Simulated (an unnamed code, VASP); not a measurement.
## One calculation of Si2Mo, two programs

```
CELL_PARAMETERS angstrom
-1.60000 1.60000 3.93050
1.60000 -1.60000 3.93050
1.60000 1.60000 -3.93050
ATOMIC_POSITIONS crystal
Si 0.33300 0.33300 0.00000
Si 0.66700 0.66700 0.00000
Mo 0.00000 0.00000 0.00000
```

Alike in both runs: task electric field gradients; functional PBE; k mesh 16 × 16 × 16; occupations fermi-dirac, width 0.08 eV; no spin polarisation.

|  | VASP | unnamed code |
| --- | --- | --- |
| version | VASP 6.6.1 | unnamed code |
| potentials or method | VASP PAW PBE potentials, release 64 (Si, Mo_sv), cutoff 400 eV | all-electron PAW with datasets made for the crystal, scalar-relativistic |

The unnamed code gave:

| Quantity | Value |
| --- | --- |
| pressure (GPa) | 2.3 |
| traceless stress, the component that is largest in VASP (GPa) | -0.77 |
| rms of the force components (eV/Å) | 0.131 |
| size of Vzz on the site where it differs most (V/Å²) | 58.7 |

Question: What did VASP give for the same quantities?

Answer: Pressure (GPa): 2.0; traceless stress, the component that is largest in VASP (GPa): -0.78; rms of the force components (eV/Å): 0.130; size of Vzz on the site where it differs most (V/Å²): 57.7.

Atom by atom the forces differ by 0.002 eV/Å (rms over components). The unnamed code ran all-electron here, and VASP with PAW potentials.

Run times:

- unnamed code: 41 s of wall time on 1 thread of an Intel Xeon Platinum 8375C (Ice Lake), started by `dft run input.yaml --threads 1 --pin off --max-ram 3072MiB --backend cpu --events-out ev --progress --plain --runs-dir out`.

Each time is that of a single run on a shared host, so it is rough. A run may also have computed things that aren't shown. The unnamed code was a development build. These times show the scale of the cost.
